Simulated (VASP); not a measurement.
Runs of VASP 6.6.1 on Pt. The structure is that of space group Fm-3m (No. 225), or close to it. The cells are those of the table. 

```tsv
task	cell	gap on the mesh (eV)	pressure (GPa)
relaxation of cell and atoms	relaxed to 48 GPa from a = 2.649 Å, angles 60.0°, 1 atom	none	48.0
relaxation of cell and atoms	relaxed to 48 GPa from a = 2.650 Å, angles 60.0°, 1 atom	none	48.0
single point	a = 2.650 Å, angles 60.0°, 1 atom	none	49.4
single point	a = 2.754 Å, angles 60.0°, 1 atom	none	(a)
```

Alike in all rows: level LDA; potentials or basis VASP PAW LDA potentials, release 64 (Pt); no spin polarisation; k mesh 18 × 18 × 18; cutoff (eV) 500; smearing fermi-dirac 0.08 eV.

Task: Fill in the values left out.

Result: (a) 0.8.

Caveats: spin-orbit coupling is left out, which moves the levels of the heavy elements; the cell is relaxed towards a set pressure, so the run minimises the enthalpy, not the energy (at least some runs); the cell stands under pressure (at least some runs).

A k mesh can miss the band edges, and the runs leave out spin-orbit coupling on Pt.

A gap of «none» marks levels without a gap at the run's occupations.

Wall-clock times: LDA single point (2 runs), 9.6 to 10 s each; LDA cell relaxation (2 runs), 17 to 18 s each. They ran on one MPI rank of Intel Xeon 8481C. Launch command: `mpirun -np 1 vasp_std > vasp.out`. This isn't a like-for-like benchmark. The hosts were shared, so the times are rough.
